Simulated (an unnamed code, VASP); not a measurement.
MgS: VASP beside the unnamed code

Contents of INCAR:

```
SYSTEM = MgS
ALGO = Normal
EDIFF = 1E-6
ENCUT = 600
GGA = CA
GGA_COMPAT = .False.
ISIF = 2
ISMEAR = 0
LASPH = .True.
LCHARG = .False.
LREAL = .False.
LWAVE = .False.
NBANDS = 11
NELM = 120
PREC = Accurate
SIGMA = 0.01
```

The input KPOINTS:

```
k-points
0
Gamma
  6 6 6
  0 0 0
```

POSCAR

```
MgS
1.0
    0.0000000000      2.5395368125      2.5395368125
    2.5395368125      0.0000000000      2.5395368125
    2.5395368125      2.5395368125      0.0000000000
Mg S
1 1
Direct
    0.0000000000      0.0000000000      0.0000000000
    0.5000000000      0.5000000000      0.5000000000
```

Input for the unnamed code:

```yaml
crystal:
  lattice:
    - [0.0, 2.5395368125, 2.5395368125]
    - [2.5395368125, 0.0, 2.5395368125]
    - [2.5395368125, 2.5395368125, 0.0]
  atoms:
    - { symbol: Mg, position: [0.0, 0.0, 0.0] }
    - { symbol: S, position: [0.5, 0.5, 0.5] }
basis:
  ecutwfc: 420
kpoints:
  mp_grid: { grid: [6, 6, 6] }
  band_path:
    path:
      - [0.0, 0.0, 0.0]
      - [0.0, 0.0, 0.0]
      - [0.5, 0.5, 0.0]
      - [0.5, 0.5, 0.5]
      - [0.5, 0.5, 0.5]
    npoints: 1
hamiltonian:
  xc: lda
  pseudopotentials: { kind: paw, paw: { folder: soft_1 } }
scf:
  occupations: { method: fixed }
  n_extra_bands: 5
output:
  forces: true
  stress: true
  eigenvalues: true
```

Alike in both runs: task single point; functional LDA; k mesh 6 × 6 × 6; no spin polarisation.

|  | VASP | unnamed code |
| --- | --- | --- |
| version | VASP 6.6.1 | unnamed code |
| potentials or method | VASP PAW LDA potentials, release 64 (Mg, S), cutoff 600 eV | scalar-relativistic, plane waves, PAW |
| occupations | gaussian, width 0.01 eV | fixed |
| valence electrons in the cell | 8 | 16 |

|  | VASP | unnamed code | unnamed code less VASP |
| --- | --- | --- | --- |
| gap on the k mesh at the Fermi level (eV) | 2.71 | 2.71 | -0.001 |
| least direct gap on the mesh (eV) | 4.09 | 4.07 | -0.014 |
| pressure (GPa) | 2.1 | 2.7 | +0.60 |

LDA's correlation is that of Perdew and Zunger in VASP and of Perdew and Wang (1992) in the unnamed code. VASP's potentials hold 8 valence electrons a cell and the unnamed code's 16, so a difference there can come from the potentials and not from the codes.

Time and hardware:

- unnamed code: 0.33 s of wall time on 4 threads of an Arm Neoverse V2, started by `dft run input.yaml --threads 4 --pin off --max-ram 10240MiB --backend cpu --events-out ev --progress --plain --runs-dir out`.

Each time is that of a single run on a host shared with other jobs, which can slow it. A time includes anything else that the run computed. The unnamed code was a development build. These times show the scale of the cost.
